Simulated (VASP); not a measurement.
# MgSe (R3m) in VASP: further runs

MgSe is run at these levels: PBE; tasks: single point.

All numbers are computed with VASP 6.6.1; they aren't measurements. Logs are shortened: lines on timing, memory, paths and dates and some standing lists are left out, and cuts for length are marked.

### 1 The cell of the first run

The structure is trigonal, space group R3m (No. 160). The conventional cell has a = 4.373 Å, b = 4.373 Å, c = 10.001 Å, α = 90.00°, β = 90.00°, γ = 120.00°. Mg (site symmetry 3m) has 4 Se at 2.58 to 2.63 Å within 3.4 Å. Se (site symmetry 3m) has 4 Mg at 2.58 to 2.63 Å within 3.4 Å.

### 2 Single point, PBE (epitaxial 111 strain +4.0%)

INCAR

```
SYSTEM = MgSe
PREC     = Accurate       ! precision mode
ENCUT    = 600            ! plane-wave cutoff, eV
EDIFF    = 1E-6           ! SCF threshold, eV
ISMEAR   = 0              ! smearing method
SIGMA    = 0.01           ! smearing width, eV
LREAL    = .FALSE.        ! projectors in reciprocal space
LASPH    = .TRUE.         ! aspherical terms in the spheres
NELM     = 120            ! most SCF steps
ALGO     = Normal         ! electronic algorithm
ISIF     = 2              ! what is computed and relaxed
LWAVE    = .FALSE.        ! write WAVECAR
LCHARG   = .FALSE.        ! write CHGCAR
GGA      = PE             ! functional
NBANDS   = 11             ! bands
GGA_COMPAT= .FALSE.
```

KPOINTS

```
regular mesh
0
G
  4 4 4
  0 0 0
```

POSCAR

```
MgSe
1.0
   -0.1370251782      2.9554579674      2.9554579674
    2.9554579674     -0.1370251782      2.9554579674
    2.9554579674      2.9554579674     -0.1370251782
Mg Se
1 1
Direct
   -0.0040484259     -0.0040484259     -0.0040484259
    0.2540484259      0.2540484259      0.2540484259
```

Potentials or basis: VASP PAW PBE potentials, release 64 (Mg, Se).

Launch:

```console
cat potpaw_PBE.64/Mg/POTCAR potpaw_PBE.64/Se/POTCAR > POTCAR
mpirun -np 1 vasp_std > vasp.out
```

OUTCAR:

```text
SYSTEM = MgSe
   PREC = Accurate
   ENCUT = 600
   EDIFF = 1E-6
   ISMEAR = 0
   LREAL = .FALSE.
   LASPH = .TRUE.
   NELM = 120
   ISIF = 2
   GGA = PE

 ion  position               nearest neighbor table
   1  0.996  0.996  0.996-   2 2.58   2 2.63   2 2.63   2 2.63
   2  0.254  0.254  0.254-   1 2.58   1 2.63   1 2.63   1 2.63

  LATTYP: Found a trigonal (rhomboedric) cell.
 ALAT       =     4.1818942471
 COS(alpha) =     0.4531495289

  Lattice vectors:

 A1 = (  -0.1370251782,   2.9554579674,   2.9554579674)
 A2 = (   2.9554579674,  -0.1370251782,   2.9554579674)
 A3 = (   2.9554579674,   2.9554579674,  -0.1370251782)

Analysis of symmetry for initial positions (statically):
=====================================================================
 Subroutine PRICEL returns:
 Original cell was already a primitive cell.

 Routine SETGRP: Setting up the symmetry group for a
 trigonal (rhombohedral) supercell.

 Subroutine GETGRP returns: Found  6 space group operations
 (whereof  6 operations were pure point group operations)
 out of a pool of 12 trial point group operations.

The static configuration has the point symmetry C_3v.

Analysis of symmetry for dynamics (positions and initial velocities):
=====================================================================
 Subroutine PRICEL returns:
 Original cell was already a primitive cell.

 Routine SETGRP: Setting up the symmetry group for a
 trigonal (rhombohedral) supercell.

 Subroutine GETGRP returns: Found  6 space group operations
 (whereof  6 operations were pure point group operations)
 out of a pool of 12 trial point group operations.

The dynamic configuration has the point symmetry C_3v.

 Subroutine INISYM returns: Found  6 space group operations
 (whereof  6 operations are pure point group operations),
 and found     1 'primitive' translations

----------------------------------------------------------------------------------------

                                     Primitive cell

  volume of cell :      55.2183

  direct lattice vectors                    reciprocal lattice vectors
    -0.137025178  2.955457967  2.955457967    -0.157845345  0.165519392  0.165519392
     2.955457967 -0.137025178  2.955457967     0.165519392 -0.157845345  0.165519392
     2.955457967  2.955457967 -0.137025178     0.165519392  0.165519392 -0.157845345

  length of vectors
     4.181894247  4.181894247  4.181894247     0.282326923  0.282326923  0.282326923

  position of ions in fractional coordinates (direct lattice)
     0.995951574  0.995951574  0.995951574
     0.254048426  0.254048426  0.254048426

  ion indices of the primitive-cell ions
   primitive index   ion index
                 1           1
                 2           2

----------------------------------------------------------------------------------------

 KPOINTS: regular mesh

Automatic generation of k-mesh.
 Grid dimensions read from file:
 generate k-points for:    4    4    4

 Generating k-lattice:

  Cartesian coordinates                     Fractional coordinates (reciprocal lattice)
    -0.039461336  0.041379848  0.041379848     0.250000000 -0.000000000 -0.000000000
     0.041379848 -0.039461336  0.041379848    -0.000000000  0.250000000 -0.000000000
     0.041379848  0.041379848 -0.039461336    -0.000000000 -0.000000000  0.250000000

  Length of vectors
     0.070581731  0.070581731  0.070581731

  Shift w.r.t. Gamma in fractional coordinates (k-lattice)
     0.000000000  0.000000000  0.000000000

 Subroutine IBZKPT returns following result:
 ===========================================

 Found     13 irreducible k-points:

 Following reciprocal coordinates:
            Coordinates               Weight
  0.000000  0.000000  0.000000      1.000000
  0.250000 -0.000000 -0.000000      6.000000
  0.500000 -0.000000 -0.000000      3.000000
  0.250000  0.250000 -0.000000      6.000000
  0.500000  0.250000  0.000000     12.000000
 -0.250000  0.250000  0.000000      6.000000
  0.500000  0.500000 -0.000000      3.000000
  0.250000  0.250000  0.250000      2.000000
  0.500000  0.250000  0.250000      6.000000
 -0.250000  0.250000  0.250000      6.000000
  0.500000  0.500000  0.250000      6.000000
 -0.250000  0.500000  0.250000      6.000000
  0.500000  0.500000  0.500000      1.000000
   k-points           NKPTS =     13   k-points in BZ     NKDIM =     13   number of bands    NBANDS=     11
   number of dos      NEDOS =    301   number of ions     NIONS =      2
   total plane-waves  NPLWV =  46656
   dimension x,y,z NGX =    36 NGY =   36 NGZ =   36
   dimension x,y,z NGXF=    72 NGYF=   72 NGZF=   72
   ions per type =               1   1
   NGX,Y,Z   is equivalent  to a cutoff of  14.31, 14.31, 14.31 a.u.
   NGXF,Y,Z  is equivalent  to a cutoff of  28.62, 28.62, 28.62 a.u.
 SYSTEM =  MgSe
   PREC   = accura    normal or accurate (medium, high low for compatibility)
   ISTART =      0    job   : 0-new  1-cont  2-samecut
   ICHARG =      2    charge: 1-file 2-atom 10-const
   ISPIN  =      1    spin polarized calculation?
   LNONCOLLINEAR =      F non collinear calculations
   LSORBIT =      F    spin-orbit coupling
   LASPH  =      T    aspherical Exc in radial PAW
   ENCUT  =  600.0 eV  44.10 Ry    6.64 a.u.   8.35  8.35  8.35*2*pi/ulx,y,z
   NELM   =    120;   NELMIN=  2; NELMDL= -5     # of ELM steps
   EDIFF  = 0.1E-05   stopping-criterion for ELM
   LREAL  =      F    real-space projection
   EDIFFG = 0.1E-04   stopping-criterion for IOM
   NSW    =      0    number of steps for IOM
   IBRION =     -1    ionic relax: 0-MD 1-quasi-New 2-CG
   NFREE  =      0    steps in history (QN), initial steepest desc. (CG)
   ISIF   =      2    stress and relaxation
   ISYM   =      2    0-nonsym 1-usesym 2-fastsym
   POTIM  = 0.5000    time-step for ionic-motion
   TEBEG  =    0.0;   TEEND  =   0.0 temperature during run
   PSTRESS=    0.0 pullay stress
   NELECT =       8.0000    total number of electrons
   NUPDOWN=      -1.0000    fix difference up-down
   EMIN   =  10.00;   EMAX   =-10.00  energy-range for DOS
   EFERMI =   0.00;   METHOD = LEGACY
   ISMEAR =     0;   SIGMA  =   0.01  broadening in eV -4-tet -1-fermi 0-gaus
   EFERMI_NEDOS =   21; number of points for ismear=-14 and -15
   IALGO  =     38    algorithm
   IMIX   =      4    mixing-type and parameters
     AMIX     =   0.40;   BMIX     =  1.00
     AMIX_MAG =   1.60;   BMIX_MAG =  1.00
  volume/ion in A,a.u.               =      27.61       186.32
  Fermi-wavevector in a.u.,A,eV,Ry     =   0.859826  1.624835 10.058790  0.739300
  Thomas-Fermi vector in A             =   1.977239
   LORBIT       =      0    0 simple, 1 ext, 2 COOP (PROOUT), +10 PAW based schemes
   GGA     = PE    functional components
   LHFCALC =     F    Hartree Fock is set to
   AEXX    =    0.0000 exact exchange contribution
   IVDW    =     0    specifies the selected vdW correction
   LEPSILON=     F    determine dielectric tensor
   LRPA    =     F    only Hartree local field effects (RPA)
 non-spin polarized calculation
 Gauss-broadening in eV      SIGMA  =   0.01
  energy-cutoff  :      600.00
  volume of cell :       55.22
 maximum number of plane-waves:      1855
 NGX is ok and might be reduce to    36
   NGX = 17   NGY = 17   NGZ = 17

 number of electron       8.0000000 magnetization

 Free energy of the ion-electron system (eV)
  ---------------------------------------------------
  ext. energy  EPLUGINS =         0.00000000
  ---------------------------------------------------
  free energy    TOTEN  =        -7.46974053 eV

  energy without entropy =       -7.46974053  energy(sigma->0) =       -7.46974053

 E-fermi :   0.7344     XC(G=0):  -7.9960

 val. band max:        0.6390487935   @ k =   0.0000   0.0000   0.0000
 cond. band min:       2.7875155902   @ k =   0.0000   0.0000   0.0000
 fundamental gap:      2.1484667967
 Fermi energy:         0.7343673376

 k-point     1 :       0.0000    0.0000    0.0000
  band No.  band energies     occupation
      1     -11.0334      2.00000
      2       0.3144      2.00000
      3       0.3144      2.00000
      4       0.6390      2.00000
      5       2.7875      0.00000
      6       7.1391      0.00000
      7       7.1391      0.00000
      8       7.9903      0.00000
      9      10.5926      0.00000
     10      10.5926      0.00000
     11      11.7415      0.00000

 k-point     2 :       0.2500   -0.0000   -0.0000
  band No.  band energies     occupation
      1     -10.8111      2.00000
      2      -1.5205      2.00000
      3       0.1780      2.00000
      4       0.4083      2.00000
      5       4.3663      0.00000
      6       7.2398      0.00000
      7       7.4965      0.00000
      8       8.0543      0.00000
      9       9.7703      0.00000
     10      10.3806      0.00000
     11      11.2068      0.00000

 k-point     3 :       0.5000   -0.0000   -0.0000
  band No.  band energies     occupation
      1     -10.5604      2.00000
      2      -2.6650      2.00000
      3       0.0581      2.00000
      4       0.2381      2.00000
      5       4.5448      0.00000
      6       7.1871      0.00000
      7       7.5594      0.00000
      8       8.3751      0.00000
      9      11.6015      0.00000
     10      12.3761      0.00000
     11      12.5933      0.00000

 k-point     4 :       0.2500    0.2500   -0.0000
  band No.  band energies     occupation
      1     -10.7215      2.00000
      2      -1.3993      2.00000
      3      -0.3105      2.00000
      4      -0.0036      2.00000
      5       4.8082      0.00000
      6       5.9553      0.00000
      7       7.9818      0.00000
      8       8.7369      0.00000
      9       9.1302      0.00000
     10      11.5575      0.00000
     11      14.1159      0.00000

 k-point     5 :       0.5000    0.2500    0.0000
  band No.  band energies     occupation
      1     -10.4691      2.00000
      2      -2.2628      2.00000
      3      -0.9303      2.00000
      4      -0.1493      2.00000
      5       5.1339      0.00000
      6       6.3851      0.00000
      7       7.8615      0.00000
      8       9.0238      0.00000
      9      10.7456      0.00000
     10      12.7347      0.00000
     11      13.7094      0.00000
[... 57 lines left out ...]
 k-point    10 :      -0.2500    0.2500    0.2500
  band No.  band energies     occupation
      1     -10.4703      2.00000
      2      -2.1672      2.00000
      3      -0.8517      2.00000
      4      -0.4176      2.00000
      5       4.8904      0.00000
      6       6.9685      0.00000
      7       8.3076      0.00000
      8       8.9036      0.00000
      9      10.5869      0.00000
     10      12.2770      0.00000
     11      13.1088      0.00000

 k-point    11 :       0.5000    0.5000    0.2500
  band No.  band energies     occupation
      1     -10.4128      2.00000
      2      -2.1660      2.00000
      3      -0.8759      2.00000
      4      -0.4946      2.00000
      5       4.7184      0.00000
      6       6.5780      0.00000
      7       7.8732      0.00000
      8       8.4747      0.00000
      9      11.0451      0.00000
     10      13.2927      0.00000
     11      13.7626      0.00000

 k-point    12 :      -0.2500    0.5000    0.2500
  band No.  band energies     occupation
      1     -10.3656      2.00000
      2      -1.9650      2.00000
      3      -1.3325      2.00000
      4      -0.8766      2.00000
      5       5.5078      0.00000
      6       7.1178      0.00000
      7       7.7773      0.00000
      8       8.2078      0.00000
      9      11.4154      0.00000
     10      13.0413      0.00000
     11      13.2142      0.00000

 k-point    13 :       0.5000    0.5000    0.5000
  band No.  band energies     occupation
      1     -10.4512      2.00000
      2      -2.5134      2.00000
      3      -0.1261      2.00000
      4      -0.1261      2.00000
      5       4.1874      0.00000
      6       6.9189      0.00000
      7       6.9189      0.00000
      8       8.3182      0.00000
      9      11.7700      0.00000
     10      13.3337      0.00000
     11      13.3338      0.00000

------------------------ aborting loop because EDIFF is reached ----------------------------------------

  FORCE on cell =-STRESS in cart. coord.  units (eV):
  Direction    XX          YY          ZZ          XY          YZ          ZX
  --------------------------------------------------------------------------------------
  -------------------------------------------------------------------------------------
  Total       -0.3736476     -0.3736476     -0.3736476      0.3718315      0.3718315      0.3718315
  in kB      -10.8415026    -10.8415026    -10.8415026     10.7888100     10.7888100     10.7888100
  external PRESSURE =     -10.8415026 kB  Pullay stress =       0.0000000 kB

 VOLUME and BASIS-vectors are now :
 -----------------------------------------------------------------------------
  energy-cutoff  :      600.00
  volume of cell :       55.22
      direct lattice vectors                 reciprocal lattice vectors
    -0.137025178  2.955457967  2.955457967    -0.157845345  0.165519392  0.165519392
     2.955457967 -0.137025178  2.955457967     0.165519392 -0.157845345  0.165519392
     2.955457967  2.955457967 -0.137025178     0.165519392  0.165519392 -0.157845345

 POSITION                                       TOTAL-FORCE (eV/Angst)
 -----------------------------------------------------------------------------------
      5.75052      5.75052      5.75052        -0.011494     -0.011494     -0.011494
      1.46685      1.46685      1.46685         0.011494      0.011494      0.011494
 -----------------------------------------------------------------------------------
    total drift:                               -0.000259     -0.000259     -0.000259

  FREE ENERGIE OF THE ION-ELECTRON SYSTEM (eV)
  ---------------------------------------------------
  free  energy   TOTEN  =        -7.4697405252 eV

  energy  without entropy=       -7.4697405252  energy(sigma->0) =       -7.46974053
```

Wall time 5.9 s (1 thread of Intel Xeon 6975P-C (Granite Rapids), shared host); peak memory 0.2 GiB.

Results:

- Free energy: -7.4697 eV
- Pressure: -1.1 GPa
- Largest force: 0.020 eV/Å
- Band gap on the k mesh: 2.15 eV, direct

Forces on the atoms (eV/Å):
```
Mg  -0.011 -0.011 -0.011
Se   0.011  0.011  0.011
```

Levels at points of the mesh, in eV from the valence-band top:
```
           k point  band 1  band 2  band 3  band 4  band 5  band 6  band 7  band 8
(0.00, 0.00, 0.00)  -11.67   -0.32   -0.32    0.00    2.15    6.50    6.50    7.35
(0.50, 0.00, 0.00)  -11.20   -3.30   -0.58   -0.40    3.91    6.55    6.92    7.74
(0.50, 0.50, 0.00)  -11.01   -3.02   -1.44   -1.07    3.19    4.64    9.78   10.56
(0.50, 0.50, 0.50)  -11.09   -3.15   -0.77   -0.77    3.55    6.28    6.28    7.68
```

Caveat: the k points lie up to 0.44 Å⁻¹ apart; the cell differs from its parent crystal (epitaxial 111 strain +4.0%).

(Part 1 of 2 ends here.)
